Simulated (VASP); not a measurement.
Set up this calculation in VASP 6.6.1, as the native input.

- Task: relaxation of cell and atoms
- Functional: PBE
- Potentials or basis: VASP PAW PBE potentials, release 64 (In_d, Sb)
- Cutoff: 600 eV
- k mesh: 9 × 9 × 6
- Occupations: gaussian, width 0.1 eV
- Spin: no spin polarisation
- Dipole correction: no
- Further INCAR settings: ALGO = Fast; EDIFF = 1e-06; IBRION = 2; EDIFFG = -0.01; NSW = 100; ISIF = 3

The structure of In2Sb3 lies in POSCAR:

```
In2Sb3
1.0
    4.9064912111      0.0000000000      0.0000000000
   -2.4532456056      4.2491460323      0.0000000000
    0.0000000000      0.0000000000      7.8179949851
In Sb
2 3
Direct
    0.3333333333      0.6666666667      0.1680593561
    0.6666666667      0.3333333333      0.8319406439
    0.0000000000      0.0000000000      0.0000000000
    0.3333333333      0.6666666667      0.5625089414
    0.6666666667      0.3333333333      0.4374910586
```

One way to write it, as run:

INCAR

```
PREC = Accurate
ENCUT = 600
EDIFF = 1E-6
ISMEAR = 0
SIGMA = 0.1
LREAL = False
LASPH = True
NELM = 60
ALGO = Fast
ISIF = 3
LWAVE = False
LCHARG = False
GGA = PE
IBRION = 2
NSW = 100
EDIFFG = -0.01
```

KPOINTS

```
Automatic mesh
0
Gamma
  9 9 6
```

Potentials or basis: VASP PAW PBE potentials, release 64 (In_d, Sb).

Command:

```console
$ cat potpaw_PBE.64/In_d/POTCAR potpaw_PBE.64/Sb/POTCAR > POTCAR
$ mpirun -np 1 vasp_std > vasp.out
```

It gave:

```
Relaxed volume                        : 32.76 Å³/atom
Relaxed cell                          : a = 4.905 Å, b = 4.905 Å, c = 7.862 Å, α = 90.00°, β = 90.00°, γ = 120.00°
Space group after relaxing (to 0.1 Å) : P-3m1 (No. 164)
Energy gained by relaxing             : 0.2 meV/atom
Ionic steps                           : 13
Pressure after relaxing               : 0.0 GPa
Largest force after relaxing          : 0.010 eV/Å
Band gap on the k mesh                : zero (an odd number of electrons rules out a gap without spin polarisation)
```

Caveat: spin-orbit coupling is left out, which moves the levels of the heavy elements; an odd number of electrons without spin polarisation forces a metal; a magnetic or distorted state may lie lower.

Run time: 26 min on 1 thread of Oxide Virtual Turin-like Processor (shared host), peak memory 0.49 GiB.
